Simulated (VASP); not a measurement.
# Co (Pm-3m) in VASP: further runs

Runs on Co. Level: revPBE. Tasks: single point.

Program: VASP 6.6.1. These are calculated values, not measurements. Logs are shortened: lines on timing, memory, paths and dates and some standing lists are left out, and cuts for length are marked.

### Step 1. The cell of the first run

The structure is cubic, space group Pm-3m (No. 221). Conventional cell: a = 2.300 Å, b = 2.300 Å, c = 2.300 Å, α = 90.00°, β = 90.00°, γ = 90.00°. Co (site symmetry m-3m) has 6 Co at 2.30 Å within 3.0 Å.

### Step 2. Single point, revPBE

Contents of INCAR:

```
SYSTEM = Co
PREC = Accurate ; ENCUT = 520
EDIFF = 1E-6 ; ISMEAR = -1
SIGMA = 0.1 ; LREAL = .False.
LASPH = .True. ; NELM = 100
ALGO = Normal ; ISIF = 2
LWAVE = .False. ; LCHARG = .False.
GGA = RE ; NBANDS = 10
```

Contents of KPOINTS:

```
Automatic mesh
0
Gamma
  14 14 14
  0 0 0
```

Contents of POSCAR:

```
Co
1.0
    2.2998754767      0.0000000000      0.0000000000
    0.0000000000      2.2998754767      0.0000000000
    0.0000000000      0.0000000000      2.2998754767
Co
1
Direct
    0.0000000000      0.0000000000      0.0000000000
```

Potentials or basis: VASP PAW PBE potentials, release 64 (Co).

The run is started by

```bash
$ cat potpaw_PBE.64/Co/POTCAR > POTCAR
$ mpirun -np 1 vasp_std > vasp.out
```

OUTCAR:

```text
SYSTEM = Co
   PREC = Accurate
   ENCUT = 520
   EDIFF = 1E-6
   ISMEAR = -1
   LREAL = .False.
   LASPH = .True.
   NELM = 100
   ISIF = 2
   GGA = RE

 ion  position               nearest neighbor table
   1  0.000  0.000  0.000-

  LATTYP: Found a simple cubic cell.
 ALAT       =     2.2998754767

  Lattice vectors:

 A1 = (   2.2998754767,   0.0000000000,   0.0000000000)
 A2 = (   0.0000000000,   2.2998754767,   0.0000000000)
 A3 = (   0.0000000000,   0.0000000000,   2.2998754767)

Analysis of symmetry for initial positions (statically):
=====================================================================
 Subroutine PRICEL returns:
 Original cell was already a primitive cell.

 Routine SETGRP: Setting up the symmetry group for a
 simple cubic supercell.

 Subroutine GETGRP returns: Found 48 space group operations
 (whereof 48 operations were pure point group operations)
 out of a pool of 48 trial point group operations.

The static configuration has the point symmetry O_h .

Analysis of symmetry for dynamics (positions and initial velocities):
=====================================================================
 Subroutine PRICEL returns:
 Original cell was already a primitive cell.

 Routine SETGRP: Setting up the symmetry group for a
 simple cubic supercell.

 Subroutine GETGRP returns: Found 48 space group operations
 (whereof 48 operations were pure point group operations)
 out of a pool of 48 trial point group operations.

The dynamic configuration has the point symmetry O_h .

 Subroutine INISYM returns: Found 48 space group operations
 (whereof 48 operations are pure point group operations),
 and found     1 'primitive' translations

----------------------------------------------------------------------------------------

                                     Primitive cell

  volume of cell :      12.1650

  direct lattice vectors                    reciprocal lattice vectors
     2.299875477  0.000000000  0.000000000     0.434806149  0.000000000  0.000000000
     0.000000000  2.299875477  0.000000000     0.000000000  0.434806149  0.000000000
     0.000000000  0.000000000  2.299875477     0.000000000  0.000000000  0.434806149

  length of vectors
     2.299875477  2.299875477  2.299875477     0.434806149  0.434806149  0.434806149

  position of ions in fractional coordinates (direct lattice)
     0.000000000  0.000000000  0.000000000

  ion indices of the primitive-cell ions
   primitive index   ion index
                 1           1

----------------------------------------------------------------------------------------

 KPOINTS: Automatic mesh

Automatic generation of k-mesh.
 Grid dimensions read from file:
 generate k-points for:   14   14   14

 Generating k-lattice:

  Cartesian coordinates                     Fractional coordinates (reciprocal lattice)
     0.031057582  0.000000000  0.000000000     0.071428571  0.000000000  0.000000000
     0.000000000  0.031057582  0.000000000     0.000000000  0.071428571  0.000000000
     0.000000000  0.000000000  0.031057582     0.000000000  0.000000000  0.071428571

  Length of vectors
     0.031057582  0.031057582  0.031057582

  Shift w.r.t. Gamma in fractional coordinates (k-lattice)
     0.000000000  0.000000000  0.000000000

 Subroutine IBZKPT returns following result:
 ===========================================

 Found    120 irreducible k-points:

 Following reciprocal coordinates:
            Coordinates               Weight
  0.000000  0.000000  0.000000      1.000000
  0.071429  0.000000  0.000000      6.000000
  0.142857  0.000000  0.000000      6.000000
  0.214286  0.000000  0.000000      6.000000
  0.285714  0.000000  0.000000      6.000000
  0.357143  0.000000  0.000000      6.000000
[... 16 lines left out ...]
  0.285714  0.214286  0.000000     24.000000
  0.357143  0.214286  0.000000     24.000000
 [... further k-points ...]
   k-points           NKPTS =    120   k-points in BZ     NKDIM =    120   number of bands    NBANDS=     10
   number of dos      NEDOS =    301   number of ions     NIONS =      1
   total plane-waves  NPLWV =   5832
   dimension x,y,z NGX =    18 NGY =   18 NGZ =   18
   dimension x,y,z NGXF=    36 NGYF=   36 NGZF=   36
   ions per type =               1
   NGX,Y,Z   is equivalent  to a cutoff of  13.01, 13.01, 13.01 a.u.
   NGXF,Y,Z  is equivalent  to a cutoff of  26.02, 26.02, 26.02 a.u.
 SYSTEM =  Co
   PREC   = accura    normal or accurate (medium, high low for compatibility)
   ISTART =      0    job   : 0-new  1-cont  2-samecut
   ICHARG =      2    charge: 1-file 2-atom 10-const
   ISPIN  =      1    spin polarized calculation?
   LNONCOLLINEAR =      F non collinear calculations
   LSORBIT =      F    spin-orbit coupling
   LASPH  =      T    aspherical Exc in radial PAW
   ENCUT  =  520.0 eV  38.22 Ry    6.18 a.u.   4.28  4.28  4.28*2*pi/ulx,y,z
   NELM   =    100;   NELMIN=  2; NELMDL= -5     # of ELM steps
   EDIFF  = 0.1E-05   stopping-criterion for ELM
   LREAL  =      F    real-space projection
   EDIFFG = 0.1E-04   stopping-criterion for IOM
   NSW    =      0    number of steps for IOM
   IBRION =     -1    ionic relax: 0-MD 1-quasi-New 2-CG
   NFREE  =      0    steps in history (QN), initial steepest desc. (CG)
   ISIF   =      2    stress and relaxation
   ISYM   =      2    0-nonsym 1-usesym 2-fastsym
   POTIM  = 0.5000    time-step for ionic-motion
   TEBEG  =    0.0;   TEEND  =   0.0 temperature during run
   PSTRESS=    0.0 pullay stress
   NELECT =       9.0000    total number of electrons
   NUPDOWN=      -1.0000    fix difference up-down
   EMIN   =  10.00;   EMAX   =-10.00  energy-range for DOS
   EFERMI =   0.00;   METHOD = LEGACY
   ISMEAR =    -1;   SIGMA  =   0.10  broadening in eV -4-tet -1-fermi 0-gaus
   EFERMI_NEDOS =   21; number of points for ismear=-14 and -15
   IALGO  =     38    algorithm
   IMIX   =      4    mixing-type and parameters
     AMIX     =   0.40;   BMIX     =  1.00
     AMIX_MAG =   1.60;   BMIX_MAG =  1.00
  volume/ion in A,a.u.               =      12.17        82.09
  Fermi-wavevector in a.u.,A,eV,Ry     =   1.480646  2.798016 29.828238  2.192314
  Thomas-Fermi vector in A             =   2.594655
   LORBIT       =      0    0 simple, 1 ext, 2 COOP (PROOUT), +10 PAW based schemes
   GGA     = RE    functional components
   LHFCALC =     F    Hartree Fock is set to
   AEXX    =    0.0000 exact exchange contribution
   IVDW    =     0    specifies the selected vdW correction
   LEPSILON=     F    determine dielectric tensor
   LRPA    =     F    only Hartree local field effects (RPA)
 non-spin polarized calculation
  energy-cutoff  :      520.00
  volume of cell :       12.17
 maximum number of plane-waves:       341
 NGX is ok and might be reduce to    18
   NGX =  9   NGY =  9   NGZ =  9

 number of electron       9.0000012 magnetization

 Free energy of the ion-electron system (eV)
  ---------------------------------------------------
  ext. energy  EPLUGINS =         0.00000000
  ---------------------------------------------------
  free energy    TOTEN  =        -5.63355427 eV

  energy without entropy =       -5.53753743  energy(sigma->0) =       -5.58554585

 E-fermi :   8.7634     XC(G=0): -12.5673

 val. band max:        8.7518343404   @ k =   0.3571   0.2143   0.0714
 cond. band min:       8.7687419868   @ k =   0.2857   0.2143   0.0714
 fundamental gap:      0.0169076465
 Fermi energy:         8.7634100261

 k-point     1 :       0.0000    0.0000    0.0000
  band No.  band energies     occupation
      1       0.6933      2.00000
      2       5.2912      2.00000
      3       5.2912      2.00000
      4       9.2236      0.01986
      5       9.2236      0.01986
      6       9.2236      0.01986
      7      28.8116      0.00000
      8      28.8116      0.00000
      9      28.8116      0.00000
     10      32.7517      0.00000

 k-point     2 :       0.0714    0.0000    0.0000
  band No.  band energies     occupation
      1       0.8503      2.00000
      2       5.3161      2.00000
      3       5.3711      2.00000
      4       9.1541      0.03941
      5       9.1541      0.03941
      6       9.2291      0.01880
      7      26.9265      0.00000
      8      29.0303      0.00000
      9      29.0303      0.00000
     10      32.7569      0.00000

 k-point     3 :       0.1429    0.0000    0.0000
  band No.  band energies     occupation
      1       1.3094      2.00000
      2       5.3863      2.00000
      3       5.6020      2.00000
      4       8.9635      0.23821
      5       8.9635      0.23821
      6       9.2446      0.01613
      7      23.9322      0.00000
      8      29.6692      0.00000
      9      29.6692      0.00000
     10      32.7725      0.00000

 k-point     4 :       0.2143    0.0000    0.0000
  band No.  band energies     occupation
      1       2.0334      2.00000
      2       5.4893      2.00000
      3       5.9585      2.00000
      4       8.6982      1.31492
      5       8.6982      1.31491
      6       9.2671      0.01291
      7      20.9841      0.00000
      8      30.6837      0.00000
      9      30.6837      0.00000
     10      32.7974      0.00000
[... 222 lines left out ...]
 k-point    22 :       0.2143    0.2143    0.0000
  band No.  band energies     occupation
      1       3.2365      2.00000
      2       5.8625      2.00000
      3       6.4770      2.00000
      4       8.2580      1.98732
      5       8.7124      1.24957
      6       8.8247      0.70292
      7      21.3729      0.00000
      8      23.3529      0.00000
      9      32.4751      0.00000
     10      34.4129      0.00000

 k-point    23 :       0.2857    0.2143    0.0000
  band No.  band energies     occupation
      1       3.9874      2.00000
      2       5.9639      2.00000
      3       6.8478      2.00000
      4       8.2707      1.98561
      5       8.4898      1.87820
      6       8.8182      0.73285
      7      19.2070      0.00000
      8      23.7309      0.00000
      9      33.7557      0.00000
     10      34.3959      0.00000

 k-point    24 :       0.3571    0.2143    0.0000
  band No.  band energies     occupation
      1       4.7156      2.00000
      2       5.9991      2.00000
      3       6.9699      2.00000
      4       8.2622      1.98678
      5       8.8483      0.59940
      6       8.8572      0.56258
      7      16.7924      0.00000
      8      24.8423      0.00000
      9      32.3361      0.00000
     10      35.2589      0.00000

 [... further k-points ...]
[... 5 lines left out ...]
  --------------------------------------------------------------------------------------
  -------------------------------------------------------------------------------------
  Total       -0.0497025     -0.0497025     -0.0497025     -0.0000000     -0.0000000      0.0000000
  in kB       -6.5459919     -6.5459919     -6.5459919     -0.0000000     -0.0000000      0.0000000
  external PRESSURE =      -6.5459919 kB  Pullay stress =       0.0000000 kB

 VOLUME and BASIS-vectors are now :
 -----------------------------------------------------------------------------
  energy-cutoff  :      520.00
  volume of cell :       12.17
      direct lattice vectors                 reciprocal lattice vectors
     2.299875477  0.000000000  0.000000000     0.434806149  0.000000000  0.000000000
     0.000000000  2.299875477  0.000000000     0.000000000  0.434806149  0.000000000
     0.000000000  0.000000000  2.299875477     0.000000000  0.000000000  0.434806149

 POSITION                                       TOTAL-FORCE (eV/Angst)
 -----------------------------------------------------------------------------------
      0.00000      0.00000      0.00000         0.000000      0.000000      0.000000
 -----------------------------------------------------------------------------------
    total drift:                               -0.000000      0.000000      0.000000

  FREE ENERGIE OF THE ION-ELECTRON SYSTEM (eV)
  ---------------------------------------------------
  free  energy   TOTEN  =        -5.6335542743 eV

  energy  without entropy=       -5.5375374341  energy(sigma->0) =       -5.58554585
```

Run time: 5.8 s. Hardware: 1 thread of Intel Xeon 6975P-C (Granite Rapids), shared host; peak memory 0.12 GiB.

What came out:

```
Free energy : -5.6336 eV
Pressure    : -0.7 GPa
```

Levels at points of the mesh, in eV from the Fermi level:
| k point | band 1 | band 2 | band 3 | band 4 | band 5 | band 6 | band 7 | band 8 | band 9 |
| --- | --- | --- | --- | --- | --- | --- | --- | --- | --- |
| (0.00, 0.00, 0.00) | -8.07 | -3.47 | -3.47 | 0.46 | 0.46 | 0.46 | 20.05 | 20.05 | 20.05 |
| (0.50, 0.00, 0.00) | -3.77 | -2.95 | -1.10 | -0.81 | -0.81 | 0.57 | 4.72 | 24.14 | 27.04 |
| (0.50, 0.50, 0.00) | -4.27 | -2.51 | -0.55 | -0.55 | 1.33 | 5.51 | 5.51 | 11.80 | 12.86 |
| (0.50, 0.50, 0.50) | -3.13 | -3.13 | -3.13 | 1.40 | 1.40 | 12.64 | 12.64 | 12.64 | 13.37 |

Caveat: the PAW data sets were made with another functional, which shifts forces and pressure a little; the run has no spin polarisation.

### Step 3. Single point, revPBE

Contents of INCAR:

```
  PREC = Accurate
  ENCUT = 520
  EDIFF = 1E-7
  ISMEAR = -1
  SIGMA = 0.1
  LREAL = F
  LASPH = T
  NELM = 60
  ALGO = Normal
  ISIF = 2
  LWAVE = F
  LCHARG = F
  GGA = RE
  NBANDS = 10
```

Contents of KPOINTS:

```
Automatic mesh
0
Gamma
  15 15 15
```

POSCAR is that of step 2.

Potentials or basis: VASP PAW PBE potentials, release 64 (Co).

The run is started by

```bash
$ cat potpaw_PBE.64/Co/POTCAR > POTCAR
$ mpirun -np 1 vasp_std > vasp.out
```

It took 6 s on 1 thread of Intel Xeon 6975P-C (Granite Rapids), shared host; peak memory 0.13 GiB.

Results (log left out):

* Free energy: -5.6314 eV
* Pressure: -0.6 GPa

Levels at points of the mesh, in eV from the Fermi level:
```tsv
k point	band 3	band 4	band 5	band 6	band 7	band 8
(0.00, 0.00, 0.00)	-3.47	0.46	0.46	0.46	20.05	20.05
```

Caveat: the PAW data sets were made with another functional, which shifts forces and pressure a little; the run has no spin polarisation. Spin polarisation is off, so any magnetic state and its effect on volume and gap are missing.

### Step 4. Single point, revPBE (volume scaled by 1.04)

Contents of INCAR:

```
  PREC = Accurate
  ENCUT = 520
  EDIFF = 1E-6
  ISMEAR = -1
  SIGMA = 0.1
  LREAL = False
  LASPH = True
  NELM = 100
  ALGO = Normal
  ISIF = 2
  LWAVE = False
  LCHARG = False
  GGA = RE
  NBANDS = 10
```

KPOINTS is that of step 3.

Contents of POSCAR:

```
Co
1.0
    2.3301404668      0.0000000000      0.0000000000
    0.0000000000      2.3301404668      0.0000000000
    0.0000000000      0.0000000000      2.3301404668
Co
1
Direct
    0.0000000000      0.0000000000      0.0000000000
```

The run is started by

```bash
$ cat potpaw_PBE.64/Co/POTCAR > POTCAR
$ mpirun -np 1 vasp_std > vasp.out
```

Wall time 5.9 s (1 thread of Intel Xeon 6975P-C (Granite Rapids), shared host); peak memory 0.13 GiB.

It converged, with:

- Free energy: -5.6203 eV
- Pressure: -6.5 GPa

Levels at points of the mesh, in eV from the Fermi level:
```csv
k point,band 1,band 2,band 3,band 4,band 5,band 6,band 7,band 8,band 9,band 10
"(0.00, 0.00, 0.00)",-7.82,-3.28,-3.28,0.43,0.43,0.43,19.58,19.58,19.58,23.41
```

Caveat: the PAW data sets were made with another functional, which shifts forces and pressure a little; the run has no spin polarisation.

### Step 5. The runs side by side

| cell | k mesh | gap on the mesh (eV) | pressure (GPa) |
| --- | --- | --- | --- |
| a = 2.300 Å, 1 atom | 14 × 14 × 14 | none | -0.7 |
| a = 2.300 Å, 1 atom | 15 × 15 × 15 | none | -0.6 |
| a = 2.330 Å, 1 atom | 15 × 15 × 15 | none | -6.5 |

Alike in all rows: task single point; level revPBE; potentials or basis VASP PAW PBE potentials, release 64 (Co); no spin polarisation; cutoff (eV) 520; smearing fermi-dirac 0.1 eV.

Caveats: the PAW data sets were made with another functional, which shifts forces and pressure a little; the run has no spin polarisation.

Absolute energies hang on the potentials; compare differences alone.
